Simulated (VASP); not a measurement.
# Li8Nb8O25 (a cell with a defect) in VASP: a series of runs, part 2 of 2

VASP 6.6.1.

## 3. Single point, PBE

File INCAR:

```
PREC     = Accurate       # precision mode
ENCUT    = 520            # plane-wave cutoff, eV
EDIFF    = 1E-6           # SCF threshold, eV
ISMEAR   = 0              # smearing method
SIGMA    = 0.01           # smearing width, eV
LREAL    = Auto         
LASPH    = True           # aspherical terms in the spheres
NELM     = 100            # most SCF steps
ALGO     = Normal         # electronic algorithm
ISIF     = 2              # what is computed and relaxed
LWAVE    = False          # write WAVECAR
LCHARG   = False          # write CHGCAR
GGA      = PE             # functional
NBANDS   = 165            # bands
```

File KPOINTS:

```
Automatic mesh
0
Gamma
  1 1 1
  0.25 0.25 0.25
```

File POSCAR:

```
Li8Nb8O25
1.0
    2.5949501352      1.4981951591      4.6722232478
   -5.1899002704      2.9963903182      9.3444464955
    0.0000000000     -5.9927806363      9.3444464955
Li Nb O
8 8 25
Direct
    0.7834920766      0.3325101861      0.3548541531
    0.2139182077      0.1165677375      0.1080643639
    0.7075973711      0.3589699757      0.8632143513
    0.2075565898      0.1123174338      0.6077752344
    0.6998700743      0.8631606394      0.3627770213
    0.2183726640      0.6088205453      0.1067136508
    0.7141895601      0.8626656772      0.8615621574
    0.2827502816      0.6347582360      0.6214592896
    1.0016518642      0.4974007922      0.4990883775
    0.5022580075      0.2492923946      0.2498533070
    0.9950679681      0.5079203551      0.9956390223
    0.4842159886      0.2525514753      0.7534619834
    0.9883934831      1.0043950398      0.5040093096
    0.5019081366      0.7571980327      0.2438553040
    1.0022511956      1.0010091568      0.9961704106
    0.4929191118      0.7525690888      0.7491922323
    0.2672326039      0.3176427208      0.4447773080
    0.6508497709      0.4440073540      0.1282196855
    0.8876296343      0.1448911358      0.3198452025
    0.3865770135      0.0733641533      0.3897039501
    0.7851968310      0.1868809458      0.0732689786
    0.1540607439      0.3881401237      0.1871885050
    0.2839544394      0.3242010110      0.9384206275
    0.6480457753      0.4405819197      0.6384264844
    0.8914476744      0.1348945617      0.8206823916
    0.3885497604      0.0681402079      0.8924936850
    0.7744794382      0.1952232419      0.5724669634
    0.1317774855      0.3778705457      0.6998759378
    0.2847579897      0.8356114214      0.4373926750
    0.6401376519      0.9414368365      0.1359728948
    0.8854907960      0.6366097326      0.3219533413
    0.2874336072      0.6052953814      0.4507876119
    0.7906605301      0.7007162470      0.0593039395
    0.1397550324      0.8817656222      0.1987130577
    0.2820535292      0.8194589394      0.9467017851
    0.6353177354      0.9450034555      0.6364015907
    0.8973821317      0.6415900689      0.8123151854
    0.3910911044      0.5703592920      0.8889485952
    0.7152797554      0.6969112460      0.5762916129
    0.1258405156      0.8922657438      0.6983021722
    0.4920293498      0.5400756724      0.3276004514
```

Potentials or basis: VASP PAW PBE potentials, release 64 (Li_sv, Nb_sv, O).

Started as:

```sh
cat potpaw_PBE.64/Li_sv/POTCAR potpaw_PBE.64/Nb_sv/POTCAR potpaw_PBE.64/O/POTCAR > POTCAR
mpirun -np 1 vasp_std > vasp.out
```

OUTCAR:

```text
PREC = Accurate
   ENCUT = 520
   EDIFF = 1E-6
   ISMEAR = 0
   LREAL = Auto
   LASPH = True
   NELM = 100
   ISIF = 2
   GGA = PE

 ion  position               nearest neighbor table
   1  0.783  0.333  0.355-  41 1.89  22 1.98  27 1.99  19 2.03  13 2.82
   2  0.214  0.117  0.108-  19 2.07  23 2.08  30 2.11  21 2.24  26 2.28
   3  0.708  0.359  0.863-  28 2.05  38 2.06  21 2.11  23 2.20  24 2.28
   4  0.208  0.112  0.608-  17 2.03  25 2.06  36 2.10  27 2.22  20 2.24  40 2.27
   5  0.700  0.863  0.363-  39 2.04  20 2.05  29 2.11  34 2.11
   6  0.218  0.609  0.107-  35 2.07  18 2.09  31 2.11  33 2.24  38 2.24  22 2.26
[... 445 lines left out ...]
  Total        6.7388120      6.2720433      2.6528349     -0.3023109      0.7508209     -1.2031892
  in kB       24.7663318     23.0508740      9.7496398     -1.1110464      2.7594001     -4.4219343
  external PRESSURE =      19.1889485 kB  Pullay stress =       0.0000000 kB

 VOLUME and BASIS-vectors are now :
 -----------------------------------------------------------------------------
  energy-cutoff  :      520.00
  volume of cell :      435.95
      direct lattice vectors                 reciprocal lattice vectors
     2.594950135  1.498195159  4.672223248     0.192681930  0.111244964  0.071343623
    -5.189900270  2.996390318  9.344446495    -0.096340965  0.055622482  0.035671811
     0.000000000 -5.992780636  9.344446495    -0.000000000 -0.111244964  0.035671811

 POSITION                                       TOTAL-FORCE (eV/Angst)
 -----------------------------------------------------------------------------------
      0.30743      0.04359     10.08369         0.009437     -0.001440     -0.008450
     -0.04987      0.02217      3.09854         0.006904      0.002531     -0.002757
     -0.02684     -3.03732     14.72669         0.001109      0.001213     -0.009784
     -0.04432     -2.99476      7.69862        -0.000727     -0.001073     -0.005091
     -2.66359      1.46087     14.72566         0.008568      0.007292     -0.003213
     -2.59305      1.51192      7.70656        -0.000879     -0.000427     -0.001226
[... 33 lines left out ...]
     -4.30422     -1.32266     15.45093         0.002322      0.009026     -0.020118
     -1.52615      0.39220     10.40682         0.157726      0.153434     -0.153873
 -----------------------------------------------------------------------------------
    total drift:                               -0.001929      0.008094     -0.004910

  FREE ENERGIE OF THE ION-ELECTRON SYSTEM (eV)
  ---------------------------------------------------
  free  energy   TOTEN  =      -323.4904572675 eV

  energy  without entropy=     -323.4904572675  energy(sigma->0) =     -323.49045727
```

stdout:

```text
POSCAR found type information on POSCAR LiNbO
 POSCAR found :  3 types and      41 ions
 scaLAPACK will be used
 LDA part: xc-table for (Slater+PW92), standard interpolation
 POSCAR, INCAR and KPOINTS ok, starting setup
 FFT: planning ... GRIDC
 FFT: planning ... GRID_SOFT
 FFT: planning ... GRID
 WAVECAR not read
 entering main loop
```

Wall time 3.3 min (1 thread of Intel Xeon Platinum 8488C (Sapphire Rapids), shared host); peak memory 0.63 GiB.

Results:

* Free energy: -323.4905 eV
* Largest force: 0.274 eV/Å
* Band gap on the k mesh: 3.11 eV

Forces in eV/Å, atoms in the order of the input:
```
Li   0.009 -0.001 -0.008
Li   0.007  0.003 -0.003
Li   0.001  0.001 -0.010
Li  -0.001 -0.001 -0.005
Li   0.009  0.007 -0.003
Li  -0.001  0.000 -0.001
Li   0.002 -0.001 -0.003
Li   0.006  0.003 -0.006
Nb  -0.007 -0.016  0.036
Nb   0.005 -0.004  0.050
Nb   0.011 -0.015  0.013
Nb   0.024  0.033  0.061
Nb  -0.001  0.004  0.028
Nb  -0.012  0.020  0.051
Nb   0.021  0.005  0.041
Nb  -0.005 -0.017  0.043
O    0.005  0.001 -0.025
O    0.021  0.015 -0.012
O   -0.003 -0.001 -0.019
O   -0.008  0.001 -0.012
O   -0.001 -0.004 -0.004
O    0.000  0.030 -0.019
O   -0.029  0.001 -0.001
O    0.021 -0.006 -0.018
O   -0.001 -0.005 -0.011
O   -0.010 -0.020 -0.030
O    0.002 -0.025  0.004
O   -0.011  0.012 -0.008
O   -0.028  0.010  0.018
O    0.001 -0.017 -0.013
O   -0.006 -0.007 -0.019
O   -0.168 -0.168  0.136
O    0.005 -0.010 -0.010
O   -0.012  0.017 -0.022
O   -0.008  0.023 -0.004
O    0.018 -0.013 -0.002
O   -0.023 -0.007 -0.015
O   -0.003 -0.001 -0.011
O    0.008 -0.007 -0.013
O    0.002  0.009 -0.020
O    0.158  0.153 -0.154
```

Caveat: the k points lie up to 1.14 Å⁻¹ apart, too coarse for converged energies, forces and pressures; the cutoff is under 1.25 times the usual one of these potentials, so pressure, stress and relaxed cells hold a basis-set (Pulay) error.

## 4. Single point, r2SCAN

POSCAR is that of step 3.

File INCAR.step1:

```
SYSTEM = Li8Nb8O25
ALGO = Normal
EDIFF = 1E-4
ENCUT = 520
GGA = PE
ISMEAR = -1
LASPH = .TRUE.
LCHARG = .FALSE.
LREAL = Auto
LWAVE = .TRUE.
NBANDS = 165
NELM = 100
PREC = Accurate
SIGMA = 0.01
```

File INCAR.step2:

```
SYSTEM = Li8Nb8O25
ALGO = Normal
EDIFF = 1E-6
ENCUT = 520
ISIF = 2
ISMEAR = -1
ISTART = 1
LASPH = .TRUE.
LCHARG = .FALSE.
LMIXTAU = .TRUE.
LREAL = Auto
LWAVE = .FALSE.
METAGGA = R2SCAN
NBANDS = 165
NELM = 100
PREC = Accurate
SIGMA = 0.01
```

KPOINTS is that of step 3.

Started as:

```sh
cat potpaw_PBE.64/Li_sv/POTCAR potpaw_PBE.64/Nb_sv/POTCAR potpaw_PBE.64/O/POTCAR > POTCAR
cp INCAR.step1 INCAR
mpirun -np 1 vasp_std > vasp.out
cp INCAR.step2 INCAR
mpirun -np 1 vasp_std > vasp.out
```

It took 9.9 min on 1 thread of Intel Xeon Platinum 8488C (Sapphire Rapids), shared host; peak memory 0.73 GiB.

It converged, with:

```
Free energy            : -478.8622 eV
Largest force          : 0.169 eV/Å
Band gap on the k mesh : 3.51 eV
```

Forces on the atoms (eV/Å):
```
Li  -0.046  0.008 -0.022
Li  -0.004  0.002 -0.042
Li   0.001  0.032 -0.047
Li  -0.010  0.000 -0.025
Li   0.026 -0.017 -0.025
Li   0.004  0.021 -0.051
Li  -0.013 -0.019 -0.026
Li   0.008  0.040 -0.061
Nb   0.019 -0.034 -0.020
Nb   0.012  0.005 -0.039
Nb   0.009 -0.046 -0.083
Nb  -0.005  0.040 -0.024
Nb   0.054  0.020 -0.072
Nb  -0.038 -0.019 -0.030
Nb   0.026  0.043 -0.052
Nb   0.039  0.011 -0.069
O   -0.092  0.031  0.020
O    0.092  0.091  0.048
O   -0.002 -0.094  0.019
O   -0.088  0.072  0.036
O   -0.020 -0.079  0.028
O    0.080  0.032  0.020
O   -0.091  0.036  0.019
O    0.097  0.077  0.037
O    0.038 -0.121  0.053
O   -0.084  0.034 -0.005
O    0.003 -0.092  0.022
O    0.106  0.030  0.040
O   -0.148  0.020  0.077
O    0.071  0.000  0.000
O    0.019 -0.108  0.020
O   -0.120 -0.016  0.023
O   -0.003 -0.097  0.018
O    0.117  0.048  0.047
O   -0.106  0.056  0.033
O    0.080  0.042  0.047
O   -0.007 -0.112  0.043
O   -0.094  0.062  0.011
O   -0.046 -0.120  0.058
O    0.088  0.042  0.006
O    0.030  0.077 -0.034
```

Levels at points of the mesh, in eV from the valence-band top:
```
           k point  band 137  band 138  band 139  band 140  band 141  band 142
(0.25, 0.25, 0.25)     -0.46     -0.30      0.00      3.51      3.64      3.68
```

Caveat: the k points lie up to 1.14 Å⁻¹ apart, too coarse for converged energies, forces and pressures; the cutoff is under 1.25 times the usual one of these potentials, so pressure, stress and relaxed cells hold a basis-set (Pulay) error; the PAW data sets were made with another functional, which shifts forces and pressure a little.
